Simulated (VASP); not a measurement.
# Al47O72 (a cell with a defect) in VASP: notebook, part 2 of 3

VASP 6.6.1. Earlier steps stand in the parts before.

### 3 Single point, PBEsol

INCAR

```
SYSTEM = Al47O72
PREC = Accurate
ENCUT = 520
EDIFF = 1E-6
ISMEAR = -1
SIGMA = 0.05
LREAL = Auto
LASPH = .TRUE.
NELM = 120
ALGO = Normal
ISIF = 2
LWAVE = .FALSE.
LCHARG = .FALSE.
GGA = PS
NELECT = 576.0
ISYM = -1
NBANDS = 352
GGA_COMPAT = .FALSE.
```

KPOINTS

```
explicit points
1
Reciprocal
  0.25000000   0.25000000   0.25000000 1
```

POSCAR

```
Al47O72
1.0
    9.5478620000      0.0000000000      0.0000000000
   -4.7739310000      8.2686910000      0.0000000000
    0.0000000000      0.0000000000     13.0135760000
Al O
47 72
Direct
    0.3330020000      0.1655480000      0.1843440000
    0.3323910000      0.6669010000      0.1843350000
    0.8332460000      0.1666230000      0.1905170000
    0.8343350000      0.6674840000      0.1843420000
    0.1682280000      0.3338630000      0.0204180000
    0.1665630000      0.8332940000      0.0187520000
[... 111 lines left out ...]
    0.6665660000      0.4860190000      0.9154070000
    0.6672840000      0.9866160000      0.9163270000
```

Potentials or basis: VASP PAW PBE potentials, release 64 (Al, O).

Launch:

```console
> cat potpaw_PBE.64/Al/POTCAR potpaw_PBE.64/O/POTCAR > POTCAR
> mpirun -np 1 vasp_std > vasp.out
```

OUTCAR:

```text
SYSTEM = Al47O72
   PREC = Accurate
   ENCUT = 520
   EDIFF = 1E-6
   ISMEAR = -1
   LREAL = Auto
   LASPH = .TRUE.
   NELM = 120
   ISIF = 2
   GGA = PS
   NELECT = 576.0
   ISYM = -1

 ion  position               nearest neighbor table
   1  0.333  0.166  0.184-  60 1.77  58 1.86  48 1.86  52 1.97  88 1.98  64 2.02  40 2.63  23 2.78
                            20 2.79  22 2.79  11 3.18   9 3.18  10 3.23
   2  0.332  0.667  0.184-  59 1.77  61 1.86  49 1.86  65 1.97  53 1.98  89 2.02  41 2.63  23 2.78
                            22 2.79  21 2.80   9 3.18  12 3.18  10 3.23
   3  0.833  0.167  0.191-  56 1.85  62 1.85  50 1.85  54 2.02  90 2.02  66 2.02  42 2.70  20 2.80
                            21 2.80  22 2.80  12 3.36   9 3.36  11 3.36
   4  0.834  0.667  0.184-  51 1.77  57 1.86  63 1.86  91 1.97  67 1.98  55 2.02  43 2.63  23 2.78
                            21 2.79  20 2.79  12 3.18  11 3.18  10 3.23
   5  0.168  0.334  0.020-  53 1.83  64 1.85  90 1.86 104 1.99 116 2.00  80 2.00  44 2.67  41 2.79
                            40 2.79  42 2.81  20 3.22  21 3.23  23 3.32
   6  0.167  0.833  0.019-  65 1.85  91 1.85  52 1.85 105 1.98  81 1.98 117 1.98  45 2.65  41 2.81
                            43 2.81  40 2.81  22 3.25  21 3.25  20 3.25
   7  0.666  0.334  0.020-  88 1.83  55 1.85  66 1.86 118 1.99  82 2.00 106 2.00  46 2.67  40 2.79
                            43 2.79  42 2.81  21 3.22  22 3.23  23 3.32
   8  0.665  0.832  0.020-  67 1.83  89 1.85  54 1.86  83 1.99 107 2.00 119 2.00  47 2.67  43 2.79
                            41 2.79  42 2.81  22 3.22  20 3.23  23 3.32
   9  0.189  0.345  0.316-  60 1.77 100 1.83  49 1.90  72 1.98  56 1.99  76 2.13  13 2.61  18 2.87
[... 13 lines left out ...]
  16  0.670  0.833  0.516-  75 1.84  99 1.88  70 1.89  93 1.90 103 1.96  79 1.99  12 2.61  39 2.74
                            38 2.80  37 2.82  27 3.22  24 3.23  26 3.26
  17  0.997  0.002  0.352- 103 1.83  72 1.85  77 1.88  56 1.96  63 1.98  48 2.01  20 2.64  10 2.83
                            12 2.87   9 2.88  38 3.19  39 3.22  36 3.24
  18  0.998  0.495  0.352-  76 1.83 102 1.85  73 1.88  62 1.96  49 1.97  57 2.01  21 2.64  10 2.84
                             9 2.87  11 2.88  38 3.19  37 3.22  39 3.24
  19  0.504  0.002  0.352-  74 1.83  79 1.85 101 1.88  50 1.96  58 1.98  61 2.01  22 2.64  10 2.84
                            11 2.87  12 2.88  38 3.19  36 3.22  37 3.24
  20  1.000  0.001  0.149-  64 1.86  54 1.87  91 1.88  63 1.95  48 1.96  56 1.96  17 2.64   1 2.79
                             4 2.79   3 2.80   5 3.22   8 3.23   6 3.25
  21  0.999  0.499  0.149-  55 1.86  90 1.87  65 1.88  49 1.95  57 1.96  62 1.96  18 2.64   4 2.79
                             2 2.80   3 2.80   7 3.22   5 3.23   6 3.25
  22  0.501  0.000  0.149-  89 1.86  66 1.87  52 1.88  58 1.95  61 1.96  50 1.96  19 2.64   2 2.79
                             1 2.79   3 2.80   8 3.22   7 3.23   6 3.25
  23  0.500  0.500  0.164-  59 1.84  51 1.84  60 1.84  53 1.99  67 1.99  88 1.99   2 2.78   1 2.78
                             4 2.78   9 3.25  11 3.25  12 3.25   8 3.32   5 3.32   7 3.32
  24  0.002  0.002  0.648-  99 1.83  68 1.85  94 1.85 112 1.97  85 1.99 110 1.99  28 2.66  32 2.79
                            34 2.80  35 2.80  16 3.23  14 3.24  13 3.26
  25  0.998  0.500  0.648-  69 1.83  95 1.85  98 1.85 111 1.97 113 1.99  84 1.99  29 2.66  35 2.79
                            34 2.80  33 2.80  13 3.23  14 3.24  15 3.26
  26  0.500  0.998  0.648-  92 1.83  97 1.85  70 1.85  87 1.97 108 1.99 114 1.99  30 2.66  33 2.79
                            34 2.80  32 2.80  15 3.23  14 3.24  16 3.26
  27  0.500  0.500  0.645-  93 1.85  71 1.85  96 1.85 109 2.01 115 2.01  86 2.01  31 2.68  33 2.80
                            35 2.80  32 2.80  16 3.22  13 3.22  15 3.22
  28  0.000  0.000  0.852- 107 1.86  80 1.86 117 1.86 110 1.96  85 1.97 112 1.97  24 2.66  44 2.80
                            45 2.80  47 2.80  40 3.24  43 3.24  42 3.24
  29  0.999  0.500  0.852- 116 1.86 106 1.86  81 1.86  84 1.96 113 1.97 111 1.97  25 2.66  46 2.80
                            45 2.80  44 2.80  43 3.24  41 3.24  42 3.24
  30  0.500  0.999  0.852-  82 1.86 119 1.86 105 1.86 114 1.96 108 1.97  87 1.97  26 2.66  47 2.80
                            45 2.80  46 2.80  41 3.24  40 3.24  42 3.24
  31  0.500  0.500  0.851- 118 1.86  83 1.86 104 1.86  86 1.96 115 1.96 109 1.96  27 2.68  46 2.80
                            47 2.80  44 2.80  40 3.23  43 3.23  41 3.23
  32  0.334  0.166  0.683-  86 1.87 108 1.88 112 1.88  92 1.92  96 1.95  68 1.95  36 2.68  24 2.79
[... 370 lines left out ...]
   ENCUT  =  520.0 eV  38.22 Ry    6.18 a.u.  17.75 17.75 24.20*2*pi/ulx,y,z
   NELM   =    120;   NELMIN=  2; NELMDL= -5     # of ELM steps
   EDIFF  = 0.1E-05   stopping-criterion for ELM
   LREAL  =      T    real-space projection
   EDIFFG = 0.1E-04   stopping-criterion for IOM
   NSW    =      0    number of steps for IOM
   IBRION =     -1    ionic relax: 0-MD 1-quasi-New 2-CG
   NFREE  =      0    steps in history (QN), initial steepest desc. (CG)
   ISIF   =      2    stress and relaxation
   ISYM   =     -1    0-nonsym 1-usesym 2-fastsym
   POTIM  = 0.5000    time-step for ionic-motion
   TEBEG  =    0.0;   TEEND  =   0.0 temperature during run
   PSTRESS=    0.0 pullay stress
   NELECT =     576.0000    total number of electrons
   NUPDOWN=      -1.0000    fix difference up-down
   EMIN   =  10.00;   EMAX   =-10.00  energy-range for DOS
   EFERMI =   0.00;   METHOD = LEGACY
   ISMEAR =    -1;   SIGMA  =   0.05  broadening in eV -4-tet -1-fermi 0-gaus
   EFERMI_NEDOS =   21; number of points for ismear=-14 and -15
   IALGO  =     38    algorithm
   IMIX   =      4    mixing-type and parameters
     AMIX     =   0.40;   BMIX     =  1.00
     AMIX_MAG =   1.60;   BMIX_MAG =  1.00
  volume/ion in A,a.u.               =       8.63        58.26
  Fermi-wavevector in a.u.,A,eV,Ry     =   1.349903  2.550946 24.793045  1.822237
  Thomas-Fermi vector in A             =   2.477451
   LORBIT       =      0    0 simple, 1 ext, 2 COOP (PROOUT), +10 PAW based schemes
   GGA     = PS    functional components
   LHFCALC =     F    Hartree Fock is set to
   AEXX    =    0.0000 exact exchange contribution
   IVDW    =     0    specifies the selected vdW correction
   LEPSILON=     F    determine dielectric tensor
   LRPA    =     F    only Hartree local field effects (RPA)
 non-spin polarized calculation
  energy-cutoff  :      520.00
  volume of cell :     1027.40
 maximum number of plane-waves:     27659
 NGX is ok and might be reduce to    70

 number of electron     575.9999934 magnetization

 Free energy of the ion-electron system (eV)
  ---------------------------------------------------
  ext. energy  EPLUGINS =         0.00000000
  ---------------------------------------------------
  free energy    TOTEN  =      -908.60369567 eV

  energy without entropy =     -908.60369567  energy(sigma->0) =     -908.60369567

 E-fermi :   7.9456     XC(G=0): -11.8739

 val. band max:        6.7486482430   @ k =   0.2500   0.2500   0.2500
 cond. band min:      12.8070800775   @ k =   0.2500   0.2500   0.2500
 fundamental gap:      6.0584318345
 Fermi energy:         7.9455850313

 k-point     1 :       0.2500    0.2500    0.2500
  band No.  band energies     occupation
      1     -13.2948      2.00000
      2     -13.0424      2.00000
      3     -13.0002      2.00000
      4     -12.9122      2.00000
      5     -12.6968      2.00000
      6     -12.5742      2.00000
[... 292 lines left out ...]
    299      14.9423      0.00000
    300      14.9833      0.00000
 [bands above 300 left out]

------------------------ aborting loop because EDIFF is reached ----------------------------------------

  FORCE on cell =-STRESS in cart. coord.  units (eV):
  Direction    XX          YY          ZZ          XY          YZ          ZX
  --------------------------------------------------------------------------------------
  -------------------------------------------------------------------------------------
  Total       38.8502161     38.5335962     44.8589209     -0.2673054     -0.0096989     -0.0005037
  in kB       60.5849107     60.0911583     69.9551764     -0.4168490     -0.0151249     -0.0007855
  external PRESSURE =      63.5437485 kB  Pullay stress =       0.0000000 kB

 VOLUME and BASIS-vectors are now :
 -----------------------------------------------------------------------------
  energy-cutoff  :      520.00
  volume of cell :     1027.40
      direct lattice vectors                 reciprocal lattice vectors
     9.547862000  0.000000000  0.000000000     0.104735489  0.060469063  0.000000000
    -4.773931000  8.268691000  0.000000000     0.000000000  0.120938127  0.000000000
     0.000000000  0.000000000 13.013576000     0.000000000  0.000000000  0.076842829

 POSITION                                       TOTAL-FORCE (eV/Angst)
 -----------------------------------------------------------------------------------
      2.38914      1.36887      2.39897         0.016663     -0.018640     -0.005983
     -0.01012      5.51440      2.39886        -0.024192     -0.006750     -0.006281
      7.16027      1.37775      2.47931         0.000319      0.000642     -0.013934
      4.77959      5.51922      2.39895         0.007650      0.024767     -0.007093
      0.01238      2.76061      0.26571         0.003739     -0.002917     -0.008372
     -2.38777      6.89025      0.24403        -0.001178     -0.000311     -0.001744
[... 111 lines left out ...]
      4.04406      4.01874     11.91272         0.005500     -0.003449     -0.002735
      1.66110      8.15802     11.92469         0.001916     -0.005006      0.000671
 -----------------------------------------------------------------------------------
    total drift:                                0.002111      0.002767      0.049971

  FREE ENERGIE OF THE ION-ELECTRON SYSTEM (eV)
  ---------------------------------------------------
  free  energy   TOTEN  =      -908.6036956708 eV

  energy  without entropy=     -908.6036956707  energy(sigma->0) =     -908.60369567
```

Run time: 12 min. Hardware: 1 thread of Intel Xeon 6975P-C (Granite Rapids), shared host; peak memory 1.1 GiB.

What came out:

| Quantity | Value |
| --- | --- |
| Free energy | -908.6037 eV |
| Largest force | 0.036 eV/Å |

Forces in eV/Å, atoms in the order of the input:
```
Al   0.017 -0.019 -0.006
Al  -0.024 -0.007 -0.006
Al   0.000  0.001 -0.014
Al   0.008  0.025 -0.007
Al   0.004 -0.003 -0.008
Al  -0.001  0.000 -0.002
Al   0.002  0.006 -0.008
Al  -0.005 -0.001 -0.008
Al  -0.008 -0.007 -0.002
Al  -0.001  0.000  0.008
Al   0.011 -0.005 -0.002
Al  -0.003  0.011 -0.002
Al   0.002 -0.021  0.028
Al   0.000  0.000 -0.003
Al   0.018  0.012  0.029
Al  -0.020  0.009  0.029
Al   0.003 -0.005 -0.002
Al   0.003  0.004 -0.003
Al  -0.005  0.001 -0.003
Al   0.001 -0.001 -0.004
Al   0.001  0.001 -0.005
Al  -0.002  0.000 -0.004
Al   0.001  0.000  0.000
Al   0.002  0.003  0.006
Al  -0.004 -0.001  0.006
Al   0.002 -0.002  0.006
Al  -0.002  0.000  0.000
Al   0.000  0.002 -0.003
Al  -0.001 -0.001 -0.003
Al   0.001 -0.002 -0.003
Al   0.001  0.000  0.002
Al   0.001 -0.002  0.003
Al  -0.002  0.000  0.004
Al   0.001  0.000  0.005
Al   0.000  0.002  0.003
Al  -0.022 -0.012  0.017
Al   0.001  0.022  0.016
Al   0.001  0.000  0.014
Al   0.022 -0.013  0.016
Al  -0.005  0.003 -0.005
Al   0.004  0.003 -0.003
Al   0.001  0.000  0.000
Al  -0.001 -0.007 -0.005
Al   0.003 -0.003 -0.001
Al  -0.001  0.000  0.001
Al   0.001  0.003  0.000
Al  -0.003 -0.001  0.000
O   -0.005  0.000  0.002
O   -0.010 -0.005  0.000
O    0.001 -0.005  0.009
O    0.001 -0.015 -0.007
O   -0.001  0.002  0.004
O    0.008  0.007  0.010
O    0.000  0.006  0.001
O    0.001  0.006  0.002
O    0.004  0.004  0.008
O    0.003 -0.005  0.003
O    0.008 -0.005 -0.001
O    0.012  0.009 -0.008
O   -0.014  0.007 -0.008
O    0.004  0.004  0.003
O   -0.005  0.001  0.008
O    0.000  0.011  0.000
O    0.005 -0.004  0.001
O    0.001 -0.002  0.004
O    0.005 -0.003  0.003
O    0.001 -0.011  0.010
O    0.003  0.005 -0.004
O    0.012  0.002 -0.009
O    0.005  0.002 -0.001
O    0.008 -0.001 -0.001
O   -0.005 -0.005 -0.001
O   -0.002  0.000 -0.002
O   -0.014  0.007 -0.005
O   -0.004 -0.001 -0.026
O    0.014  0.007 -0.005
O    0.001  0.002 -0.003
O    0.000  0.004 -0.025
O   -0.003  0.006  0.002
O    0.002  0.004  0.002
O    0.004  0.003  0.002
O    0.001  0.007  0.001
O    0.001  0.006 -0.001
O   -0.001  0.003 -0.001
O   -0.004  0.001  0.001
O   -0.005  0.004 -0.003
O   -0.006  0.003  0.002
O   -0.010  0.004  0.010
O   -0.006 -0.003  0.003
O   -0.005 -0.003  0.002
O   -0.002 -0.001  0.004
O   -0.007  0.010 -0.009
O   -0.003  0.008 -0.002
O   -0.004  0.003 -0.001
O   -0.006 -0.001 -0.004
O   -0.005 -0.006 -0.002
O    0.003 -0.005 -0.004
O   -0.001 -0.005 -0.001
O   -0.003 -0.010 -0.008
O    0.003 -0.001 -0.024
O    0.000 -0.003 -0.003
O    0.007 -0.002  0.001
O    0.000 -0.015 -0.006
O   -0.005 -0.002 -0.002
O   -0.004  0.001  0.002
O   -0.004  0.000  0.001
O   -0.005 -0.003  0.001
O    0.002  0.002 -0.001
O    0.007  0.003 -0.003
O    0.004 -0.001 -0.001
O    0.004  0.003  0.001
O    0.000 -0.006  0.003
O    0.000 -0.003  0.000
O   -0.002 -0.002 -0.001
O    0.000 -0.008 -0.002
O    0.006 -0.003  0.002
O    0.000 -0.004  0.001
O    0.005 -0.003 -0.003
O    0.002 -0.005  0.001
```

Caveat: the cell carries a net charge on a neutralising background, which shifts energy and pressure; the cell is charged against a uniform background, so pressure and absolute levels hang on convention; the PAW data sets were made with another functional, which shifts forces and pressure a little.

[end of part 2 of 3]
